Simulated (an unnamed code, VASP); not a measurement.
**Al in VASP and in the unnamed code**

File INCAR:

```
SYSTEM = Al
PREC = Accurate ; ENCUT = 500
EDIFF = 1E-7 ; ISMEAR = 0
SIGMA = 0.1 ; LREAL = .FALSE.
LASPH = .TRUE. ; NELM = 120
ALGO = Normal ; ISIF = 3
LWAVE = .FALSE. ; LCHARG = .FALSE.
GGA = PS ; IBRION = 2
NSW = 100 ; EDIFFG = -0.01
GGA_COMPAT = .FALSE. ; NELMIN = 4
```

The input KPOINTS:

```
Automatic mesh
0
G
  18 18 18
  0 0 0
```

Contents of POSCAR:

```
Al
1.0
    1.4269354841      0.8238415859      6.9046735921
   -1.4269354841      0.8238415859      6.9046735921
    0.0000000000     -1.6476831718      6.9046735921
Al
3
Direct
    0.0000000000      0.0000000000      0.0000000000
    0.2224140069      0.2224140069      0.2224140069
    0.7775859931      0.7775859931      0.7775859931
```

Input for the unnamed code:

```yaml
crystal:
  lattice:
    - [1.4269354841, 0.8238415859, 6.9046735921]
    - [-1.4269354841, 0.8238415859, 6.9046735921]
    - [0.0, -1.6476831718, 6.9046735921]
  atoms:
    - { symbol: Al, position: [0.0, 0.0, 0.0] }
    - { symbol: Al, position: [0.2224140069, 0.2224140069, 0.2224140069] }
    - { symbol: Al, position: [0.7775859931, 0.7775859931, 0.7775859931] }
basis:
  ecutwfc: 420
kpoints:
  mp_grid: { grid: [18, 18, 18] }
hamiltonian:
  xc: pbesol
scf:
  occupations: { method: gaussian, width: 0.1 }
output:
  forces: true
  stress: true
  eigenvalues: true
relax:
  adjacent_minimum: "off"
  f_tol: 0.01
  max_steps: 80
  cell: { stress_tol: 0.05 }
```

Alike in both runs: task relaxation of cell and atoms; functional PBEsol; k mesh 18 × 18 × 18; occupations gaussian, width 0.1 eV; no spin polarisation.

|  | VASP | unnamed code |
| --- | --- | --- |
| version | VASP 6.6.1 | unnamed code |
| potentials or method | VASP PAW PBE potentials, release 64 (Al) | scalar-relativistic, plane waves, PAW |
| plane-wave cutoff (eV) | 500 | 420 |
| valence electrons in the cell | 9 | 9 |

```tsv
	VASP	unnamed code	unnamed code less VASP
gap on the k mesh at the Fermi level, each at its own relaxed structure (eV)	none	none	-
relaxed volume (Å³/atom)	16.32	16.30	-0.020
relaxed length of the cell vector where the two differ most in proportion (Å)	7.176	7.180	+0.0041
```

VASP's potentials were made for PBE, not for PBEsol. A gap of «none» marks a metal or a gap that the smearing closes.
